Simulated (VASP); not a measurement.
# Si10H4F in VASP: single point with PBE

Aim: the single point of Si10H4F with PBE.

Program: VASP 6.6.1. These are calculated values, not measurements. Logs are shortened: lines on timing, memory, paths and dates and some standing lists are left out, and cuts for length are marked.

**1. The cell of the first run**

The cell holds a slab with vacuum, 30 atoms: a = 7.679 Å, b = 7.679 Å, c = 18.256 Å, α = 90.00°, β = 90.00°, γ = 90.00°.

**2. Single point, PBE**

The input, INCAR:

```
ALGO = Normal
EDIFF = 1E-6
ENCUT = 520
GGA = PE
ISIF = 2
ISMEAR = 0
LASPH = T
LCHARG = F
LREAL = Auto
LWAVE = F
NBANDS = 72
NELM = 80
PREC = Accurate
SIGMA = 0.05
```

The input, KPOINTS:

```
k-points
0
Gamma
  2 2 1
```

The input, POSCAR:

```
Si10H4F
1.0
    7.6791800000      0.0000000000      0.0000000000
    0.0000000000      7.6791800000      0.0000000000
    0.0000000000      0.0000000000     18.2555000000
H Si F
8 20 2
Direct
    0.4093920184      0.0000000000      0.0547780121
    0.0906079816      0.0000000000      0.0547780121
    0.9093920184      0.0000000000      0.0547780121
    0.5906079816      0.0000000000      0.0547780121
    0.4093920184      0.5000000000      0.0547780121
    0.0906079816      0.5000000000      0.0547780121
    0.9093920184      0.5000000000      0.0547780121
    0.5906079816      0.5000000000      0.0547780121
    0.2500000000      0.0000000000      0.1021883816
    0.7500000000      0.0000000000      0.1021883816
    0.2500000000      0.5000000000      0.1021883816
    0.7500000000      0.5000000000      0.1021883816
    0.2498149542      0.2497770595      0.1743323382
    0.7497994578      0.2504504387      0.1723703541
    0.2500269560      0.7490915697      0.1790263756
    0.7500233098      0.7503733472      0.1799324039
   -0.0030615248      0.2450615821      0.2460100792
    0.5026840105      0.2450223852      0.2460413026
    0.0015159171      0.7519033282      0.2567851332
    0.4985587003      0.7519029376      0.2567999233
    0.0087514552      0.0104668728      0.3285866177
    0.4913097492      0.0104382239      0.3286298376
   -0.0049510495      0.4897310650      0.3263941826
    0.5055292362      0.4897724757      0.3264529046
    0.2500035160      0.0702845877      0.4072399551
    0.7500720129      0.0805688889      0.3915962861
    0.2503104498      0.3557295180      0.3662797513
    0.7503431356      0.3970322352      0.3935653365
    0.7502392182      0.4704068664      0.4772482266
    0.7499859360      0.0104190812      0.4758835419
```

Potentials or basis: VASP PAW PBE potentials, release 64 (H, Si, F).

Started as:

```bash
$ cat potpaw_PBE.64/H/POTCAR potpaw_PBE.64/Si/POTCAR potpaw_PBE.64/F/POTCAR > POTCAR
$ mpirun -np 1 vasp_std > vasp.out
```

OUTCAR:

```text
EDIFF = 1E-6
   ENCUT = 520
   GGA = PE
   ISIF = 2
   ISMEAR = 0
   LASPH = T
   LREAL = Auto
   NELM = 80
   PREC = Accurate

 ion  position               nearest neighbor table
   1  0.409  0.000  0.055-   9 1.50
   2  0.091  0.000  0.055-   9 1.50
   3  0.909  0.000  0.055-  10 1.50
   4  0.591  0.000  0.055-  10 1.50
   5  0.409  0.500  0.055-  11 1.50
   6  0.091  0.500  0.055-  11 1.50
   7  0.909  0.500  0.055-  12 1.50
   8  0.591  0.500  0.055-  12 1.50
   9  0.250  0.000  0.102-   1 1.50   2 1.50  13 2.33  15 2.38
  10  0.750  0.000  0.102-   3 1.50   4 1.50  14 2.31  16 2.39
  11  0.250  0.500  0.102-   5 1.50   6 1.50  13 2.33  15 2.37
  12  0.750  0.500  0.102-   7 1.50   8 1.50  14 2.31  16 2.39
  13  0.250  0.250  0.174-   9 2.33  11 2.33  17 2.34  18 2.34
  14  0.750  0.250  0.172-  12 2.31  10 2.31  17 2.33  18 2.33
  15  0.250  0.749  0.179-  11 2.37  19 2.38  20 2.38   9 2.38
  16  0.750  0.750  0.180-  10 2.39  20 2.39  19 2.39  12 2.39
  17  0.997  0.245  0.246-  14 2.33  13 2.34  21 2.35  23 2.38  27 3.05
  18  0.503  0.245  0.246-  14 2.33  13 2.34  22 2.35  24 2.38  27 3.05
  19  0.002  0.752  0.257-  15 2.38  21 2.38  23 2.38  16 2.39
  20  0.499  0.752  0.257-  15 2.38  22 2.38  24 2.38  16 2.39
  21  0.009  0.010  0.329-  17 2.35  26 2.36  19 2.38  25 2.39
  22  0.491  0.010  0.329-  18 2.35  26 2.36  20 2.38  25 2.39
  23  0.995  0.490  0.326-  27 2.33  28 2.35  19 2.38  17 2.38
  24  0.506  0.490  0.326-  27 2.33  28 2.35  20 2.38  18 2.38
  25  0.250  0.070  0.407-  27 2.32  22 2.39  21 2.39
  26  0.750  0.081  0.392-  30 1.63  21 2.36  22 2.36  28 2.43
  27  0.250  0.356  0.366-  25 2.32  24 2.33  23 2.33  18 3.05  17 3.05
  28  0.750  0.397  0.394-  29 1.63  23 2.35  24 2.35  26 2.43
  29  0.750  0.470  0.477-  28 1.63
  30  0.750  0.010  0.476-  26 1.63

  LATTYP: Found a simple tetragonal cell.
 ALAT       =     7.6791800000
 C/A-ratio  =     2.3772720525

  Lattice vectors:

 A1 = (   7.6791800000,   0.0000000000,   0.0000000000)
 A2 = (   0.0000000000,   7.6791800000,   0.0000000000)
 A3 = (   0.0000000000,   0.0000000000,  18.2555000000)

Analysis of symmetry for initial positions (statically):
=====================================================================
 Subroutine PRICEL returns:
 Original cell was already a primitive cell.

 Routine SETGRP: Setting up the symmetry group for a
 simple tetragonal supercell.

 Subroutine GETGRP returns: Found  1 space group operations
 (whereof  1 operations were pure point group operations)
 out of a pool of 16 trial point group operations.

The static configuration has the point symmetry C_1 .

Analysis of symmetry for dynamics (positions and initial velocities):
=====================================================================
 Subroutine PRICEL returns:
 Original cell was already a primitive cell.

 Routine SETGRP: Setting up the symmetry group for a
 simple tetragonal supercell.

 Subroutine GETGRP returns: Found  1 space group operations
 (whereof  1 operations were pure point group operations)
 out of a pool of 16 trial point group operations.

The dynamic configuration has the point symmetry C_1 .

 Subroutine INISYM returns: Found  1 space group operations
 (whereof  1 operations are pure point group operations),
 and found     1 'primitive' translations

----------------------------------------------------------------------------------------

                                     Primitive cell

  volume of cell :    1076.5233

  direct lattice vectors                    reciprocal lattice vectors
     7.679180000  0.000000000  0.000000000     0.130222237  0.000000000  0.000000000
     0.000000000  7.679180000  0.000000000     0.000000000  0.130222237  0.000000000
     0.000000000  0.000000000 18.255500000     0.000000000  0.000000000  0.054778012

  length of vectors
     7.679180000  7.679180000 18.255500000     0.130222237  0.130222237  0.054778012

  position of ions in fractional coordinates (direct lattice)
     0.409392018  0.000000000  0.054778012
     0.090607982  0.000000000  0.054778012
     0.909392018  0.000000000  0.054778012
     0.590607982  0.000000000  0.054778012
     0.409392018  0.500000000  0.054778012
     0.090607982  0.500000000  0.054778012
[... 22 lines left out ...]
     0.750239218  0.470406866  0.477248227
     0.749985936  0.010419081  0.475883542

  ion indices of the primitive-cell ions
   primitive index   ion index
                 1           1
                 2           2
                 3           3
                 4           4
                 5           5
                 6           6
[... 22 lines left out ...]
                29          29
                30          30

----------------------------------------------------------------------------------------

 KPOINTS: k-points

Automatic generation of k-mesh.
 Grid dimensions read from file:
 generate k-points for:    2    2    1

 Generating k-lattice:

  Cartesian coordinates                     Fractional coordinates (reciprocal lattice)
     0.065111119  0.000000000  0.000000000     0.500000000  0.000000000  0.000000000
     0.000000000  0.065111119  0.000000000     0.000000000  0.500000000  0.000000000
     0.000000000  0.000000000  0.054778012     0.000000000  0.000000000  1.000000000

  Length of vectors
     0.065111119  0.065111119  0.054778012

  Shift w.r.t. Gamma in fractional coordinates (k-lattice)
     0.000000000  0.000000000  0.000000000

 Subroutine IBZKPT returns following result:
 ===========================================

 Found      4 irreducible k-points:

 Following reciprocal coordinates:
            Coordinates               Weight
  0.000000  0.000000  0.000000      1.000000
  0.500000  0.000000  0.000000      1.000000
  0.000000  0.500000  0.000000      1.000000
  0.500000  0.500000  0.000000      1.000000
   k-points           NKPTS =      4   k-points in BZ     NKDIM =      4   number of bands    NBANDS=     72
   number of dos      NEDOS =    301   number of ions     NIONS =     30
   total plane-waves  NPLWV = 504000
   dimension x,y,z NGX =    60 NGY =   60 NGZ =  140
   dimension x,y,z NGXF=   120 NGYF=  120 NGZF=  280
   ions per type =               8  20   2
   NGX,Y,Z   is equivalent  to a cutoff of  12.99, 12.99, 12.75 a.u.
   NGXF,Y,Z  is equivalent  to a cutoff of  25.98, 25.98, 25.50 a.u.
 SYSTEM =  unknown system
   PREC   = accura    normal or accurate (medium, high low for compatibility)
   ISTART =      0    job   : 0-new  1-cont  2-samecut
   ICHARG =      2    charge: 1-file 2-atom 10-const
   ISPIN  =      1    spin polarized calculation?
   LNONCOLLINEAR =      F non collinear calculations
   LSORBIT =      F    spin-orbit coupling
   LASPH  =      T    aspherical Exc in radial PAW
   ENCUT  =  520.0 eV  38.22 Ry    6.18 a.u.  14.28 14.28 33.94*2*pi/ulx,y,z
   NELM   =     80;   NELMIN=  2; NELMDL= -5     # of ELM steps
   EDIFF  = 0.1E-05   stopping-criterion for ELM
   LREAL  =      T    real-space projection
   EDIFFG = 0.1E-04   stopping-criterion for IOM
   NSW    =      0    number of steps for IOM
[... 5 lines left out ...]
   TEBEG  =    0.0;   TEEND  =   0.0 temperature during run
   PSTRESS=    0.0 pullay stress
   NELECT =     102.0000    total number of electrons
   NUPDOWN=      -1.0000    fix difference up-down
   EMIN   =  10.00;   EMAX   =-10.00  energy-range for DOS
   EFERMI =   0.00;   METHOD = LEGACY
   ISMEAR =     0;   SIGMA  =   0.05  broadening in eV -4-tet -1-fermi 0-gaus
   EFERMI_NEDOS =   21; number of points for ismear=-14 and -15
   IALGO  =     38    algorithm
   IMIX   =      4    mixing-type and parameters
     AMIX     =   0.40;   BMIX     =  1.00
     AMIX_MAG =   1.60;   BMIX_MAG =  1.00
  volume/ion in A,a.u.               =      35.88       242.16
  Fermi-wavevector in a.u.,A,eV,Ry     =   0.746335  1.410368  7.578660  0.557016
  Thomas-Fermi vector in A             =   1.842132
   LORBIT       =      0    0 simple, 1 ext, 2 COOP (PROOUT), +10 PAW based schemes
   GGA     = PE    functional components
   LHFCALC =     F    Hartree Fock is set to
   AEXX    =    0.0000 exact exchange contribution
   IVDW    =     0    specifies the selected vdW correction
   LEPSILON=     F    determine dielectric tensor
   LRPA    =     F    only Hartree local field effects (RPA)
 non-spin polarized calculation
 Gauss-broadening in eV      SIGMA  =   0.05
  energy-cutoff  :      520.00
  volume of cell :     1076.52
 maximum number of plane-waves:     29043
 NGX is ok and might be reduce to    60

 number of electron     102.0000013 magnetization

 Free energy of the ion-electron system (eV)
  ---------------------------------------------------
  ext. energy  EPLUGINS =         0.00000000
  ---------------------------------------------------
  free energy    TOTEN  =      -140.86599567 eV

  energy without entropy =     -140.86599567  energy(sigma->0) =     -140.86599567

 E-fermi :  -0.7532     XC(G=0):  -4.6688

 val. band max:       -1.0636685710   @ k =   0.5000   0.5000   0.0000
 cond. band min:      -0.2979012079   @ k =   0.0000   0.0000   0.0000
 fundamental gap:      0.7657673631
 Fermi energy:        -0.7531517408

 k-point     1 :       0.0000    0.0000    0.0000
  band No.  band energies     occupation
      1     -25.5165      2.00000
      2     -25.3795      2.00000
      3     -12.3884      2.00000
      4     -11.2620      2.00000
      5     -10.5459      2.00000
      6     -10.4424      2.00000
[... 55 lines left out ...]
     62       1.7463      0.00000
     63       2.0079      0.00000

 k-point     2 :       0.5000    0.0000    0.0000
  band No.  band energies     occupation
      1     -25.5164      2.00000
      2     -25.3795      2.00000
      3     -11.9086      2.00000
      4     -11.8015      2.00000
      5     -10.8138      2.00000
      6     -10.7984      2.00000
[... 55 lines left out ...]
     62       2.0882      0.00000
     63       2.1140      0.00000

 k-point     3 :       0.0000    0.5000    0.0000
  band No.  band energies     occupation
      1     -25.5161      2.00000
      2     -25.3798      2.00000
      3     -12.1263      2.00000
      4     -11.5115      2.00000
      5     -10.9452      2.00000
      6     -10.3236      2.00000
[... 55 lines left out ...]
     62       2.1881      0.00000
     63       2.2429      0.00000

 k-point     4 :       0.5000    0.5000    0.0000
  band No.  band energies     occupation
      1     -25.5162      2.00000
      2     -25.3798      2.00000
      3     -11.6542      2.00000
      4     -11.5057      2.00000
      5     -11.0082      2.00000
      6     -10.9965      2.00000
[... 55 lines left out ...]
     62       2.6715      0.00000
     63       2.7185      0.00000
 [bands above 63 left out]

------------------------ aborting loop because EDIFF is reached ----------------------------------------

  FORCE on cell =-STRESS in cart. coord.  units (eV):
  Direction    XX          YY          ZZ          XY          YZ          ZX
  --------------------------------------------------------------------------------------
  -------------------------------------------------------------------------------------
  Total       17.0872788      1.4208065      0.1322960      0.0028563      0.0007871     -0.0091181
  in kB       25.4308022      2.1145701      0.1968947      0.0042510      0.0011714     -0.0135703
  external PRESSURE =       9.2474223 kB  Pullay stress =       0.0000000 kB

 VOLUME and BASIS-vectors are now :
 -----------------------------------------------------------------------------
  energy-cutoff  :      520.00
  volume of cell :     1076.52
      direct lattice vectors                 reciprocal lattice vectors
     7.679180000  0.000000000  0.000000000     0.130222237  0.000000000  0.000000000
     0.000000000  7.679180000  0.000000000     0.000000000  0.130222237  0.000000000
     0.000000000  0.000000000 18.255500000     0.000000000  0.000000000  0.054778012

 POSITION                                       TOTAL-FORCE (eV/Angst)
 -----------------------------------------------------------------------------------
      3.14379      0.00000      1.00000        -0.615526     -0.069295      0.007849
      0.69580      0.00000      1.00000         0.615646     -0.070976      0.007332
      6.98338      0.00000      1.00000        -0.622837     -0.097180     -0.009428
      4.53539      0.00000      1.00000         0.623464     -0.099183     -0.010281
      3.14379      3.83959      1.00000        -0.627755      0.049396      0.008007
      0.69580      3.83959      1.00000         0.628317      0.050881      0.007350
[... 22 lines left out ...]
      5.76122      3.61234      8.71241        -0.000886      0.055099      0.161113
      5.75928      0.08001      8.68749         0.001047     -0.058967      0.169074
 -----------------------------------------------------------------------------------
    total drift:                               -0.001474      0.012113      0.013042

  FREE ENERGIE OF THE ION-ELECTRON SYSTEM (eV)
  ---------------------------------------------------
  free  energy   TOTEN  =      -140.8659956674 eV

  energy  without entropy=     -140.8659956674  energy(sigma->0) =     -140.86599567
```

Wall time 5.7 min (1 thread of Intel Xeon 6975P-C (Granite Rapids), shared host); peak memory 1 GiB.

Results:

| Quantity | Value |
| --- | --- |
| Free energy | -140.8660 eV |
| Largest force | 0.640 eV/Å |
| Band gap on the k mesh | 0.77 eV (least direct gap 0.90 eV) |

Forces on the atoms (eV/Å):
```
H   -0.616 -0.069  0.008
H    0.616 -0.071  0.007
H   -0.623 -0.097 -0.009
H    0.623 -0.099 -0.010
H   -0.628  0.049  0.008
H    0.628  0.051  0.007
H   -0.630  0.105  0.000
H    0.631  0.107 -0.001
Si   0.000 -0.203  0.060
Si  -0.001 -0.272 -0.045
Si   0.000  0.156  0.046
Si  -0.001  0.338 -0.050
Si   0.002  0.002  0.003
Si   0.002 -0.002 -0.001
Si   0.000  0.000  0.001
Si   0.000 -0.001 -0.004
Si   0.002  0.000  0.001
Si   0.001  0.002  0.001
Si   0.000  0.001  0.001
Si   0.001  0.000  0.002
Si   0.000  0.003 -0.001
Si   0.000  0.004 -0.003
Si  -0.001 -0.002 -0.001
Si  -0.002 -0.004 -0.004
Si   0.000  0.000 -0.001
Si   0.000  0.060 -0.173
Si  -0.003  0.007 -0.006
Si  -0.003 -0.060 -0.166
F   -0.001  0.055  0.161
F    0.001 -0.059  0.169
```

Levels at points of the mesh, in eV from the valence-band top:
| k point | band 48 | band 49 | band 50 | band 51 | band 52 | band 53 | band 54 | band 55 |
| --- | --- | --- | --- | --- | --- | --- | --- | --- |
| (0.00, 0.00, 0.00) | -0.57 | -0.37 | -0.27 | -0.27 | 0.77 | 1.27 | 1.50 | 1.62 |
| (0.50, 0.00, 0.00) | -0.83 | -0.49 | -0.46 | -0.10 | 1.20 | 2.01 | 2.10 | 2.17 |
| (0.00, 0.50, 0.00) | -1.01 | -0.35 | -0.19 | -0.03 | 0.86 | 1.62 | 1.76 | 2.18 |
| (0.50, 0.50, 0.00) | -1.11 | -1.10 | -0.87 | 0.00 | 1.43 | 2.21 | 2.21 | 2.31 |

Caveat: there is no dipole correction, which matters where the two faces differ.
